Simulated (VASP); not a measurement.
Input of a VASP 6.6.1 run:

The input INCAR:

```
SYSTEM = Si7HO16
  ALGO = Normal
  EDIFF = 1E-6
  ENCUT = 520
  GGA = PE
  GGA_COMPAT = .False.
  ISIF = 2
  ISMEAR = -1
  ISPIN = 2
  LASPH = .True.
  LCHARG = .False.
  LORBIT = 11
  LREAL = .False.
  LWAVE = .False.
  MAGMOM = 0 0 0 0 0 0 0 0.02 0.06 0.03 0.11 0.01 0.01 0.02 0.72 0.11 0.57 0.01 0.01 0.75 0.01 0.03 0.01 0
  NBANDS = 84
  NELM = 200
  NUPDOWN = 3.0
  PREC = Accurate
  SIGMA = 0.01
```

File KPOINTS:

```
k-points
0
Gamma
  1 1 1
  0 0 0
```

File POSCAR:

```
Si7HO16
1.0
    0.0000000000      5.0813926245      7.0944097522
    5.0813926245      0.0000000000      7.0944097522
    5.0813926245      5.0813926245      0.0000000000
Si O H
7 16 1
Direct
    0.2551490615      0.2475475697      0.4527647756
    0.7493505304      0.7490028798      0.9595306769
    0.0839876919      0.6731875763      0.1191135070
    0.5787002962      0.1689896264      0.6317603891
    0.4163931601      0.8274464438      0.3792270046
    0.9204373445      0.3311288545      0.8769985847
   -0.0031892016      0.0021653539      0.2987424683
    0.0963858892      0.2400076672      0.6729142565
    0.6034079934      0.7237397415      0.1843061390
    0.4584179724      0.3571242434      0.7471926913
    0.9715327578      0.8602795370      0.2370783564
    0.4389220789      0.2319925323      0.4819030242
    0.9287180695      0.7449005975      0.9849604521
    0.2134388383      0.8540033639      0.3790277866
    0.7265333601      0.3200156264      0.9212430218
    0.0053112823      0.1752742951      0.0934794246
    0.5150079663      0.6569492043      0.5869304121
    0.3548369232      0.0543886133      0.3550833343
    0.8606748579      0.5567880148      0.8528796345
    0.2972254084      0.6592323131      0.9753782524
    0.8037436618      0.1148704094      0.4836020659
    0.1279366682      0.4620219227      0.2876864265
    0.6064728408      0.9654031504      0.8088043060
    0.4867197760      0.4631772661      0.6888706295
```

Potentials or basis: VASP PAW PBE potentials, release 64 (Si, O, H).

The run is started by

```console
$ cat potpaw_PBE.64/Si/POTCAR potpaw_PBE.64/O/POTCAR potpaw_PBE.64/H/POTCAR > POTCAR
$ mpirun -np 1 vasp_gam > vasp.out
```

(1) Estimate the pressure.

(2) What does it give for the largest force?

Results:

(1) 0.1 GPa.

(2) 0.104 eV/Å.

Caveat: the k points lie up to 0.98 Å⁻¹ apart, too coarse for converged energies, forces and pressures; the total moment is fixed, so each spin has its own Fermi level and the state may be an excited one.

Cost: the PBE single point behind this (24 atoms in its input) took 4.1 min of wall time on one MPI rank of Intel Xeon (Emerald Rapids). The host was shared with other jobs, which can slow a run.
